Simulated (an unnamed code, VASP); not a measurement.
One calculation of Cu, two programs

```xyz
1
Lattice="0.0000 1.8617 1.8346 1.8617 0.0000 1.8346 1.8617 1.8617 0.0000" Properties=species:S:1:pos:R:3 pbc="T T T"
Cu    0.0000    0.0000    0.0000
```

Change from the starting cell: strain +0.030 along x and y, +0.015 along z, atoms carried along.

Alike in both runs: task single point; functional r2SCAN; k mesh 22 × 22 × 22; occupations gaussian, width 0.15 eV; no spin polarisation.

|  | VASP | unnamed code |
| --- | --- | --- |
| version | VASP 6.6.1 | unnamed code |
| potentials or method | VASP PAW PBE potentials, release 64 (Cu) | scalar-relativistic, plane waves, PAW |
| plane-wave cutoff (eV) | 520 | 500 |
| valence electrons in the cell | 11 | 19 |

```csv
,VASP,unnamed code,unnamed code less VASP
gap on the k mesh at the Fermi level (eV),none,none,-
pressure (GPa),-12.7,-13.2,-0.52
"traceless stress, the component that is largest in VASP (GPa)",0.43,0.43,+0.006
```

VASP's potentials were made for PBE, not for r2SCAN. A gap of «none» marks a metal or a gap that the smearing closes. The functional is the same, so the differences come from potentials, cutoffs and numerics. VASP's potentials hold 11 valence electrons a cell and the unnamed code's 19, so a difference there can come from the potentials and not from the codes.

Cost of the runs:

|  | VASP | unnamed code |
| --- | --- | --- |
| wall time | not given | 36 s |
| run on | 1 core | 1 thread |
| processor | Intel Xeon Platinum 8259CL (Skylake/Cascade Lake) | Intel Xeon at 2.5 GHz (Skylake/Cascade Lake) |
| launch command | `mpirun -np 1 vasp_std > vasp.out` | `dft run input.yaml --threads 1 --pin off --max-ram 2560MiB --backend cpu --events-out ev --progress --plain --runs-dir out` |

Each time is that of a single run on a host shared with other jobs, which can slow it. A time includes anything else that the run computed. The unnamed code was a development build. These times show the scale of the cost.
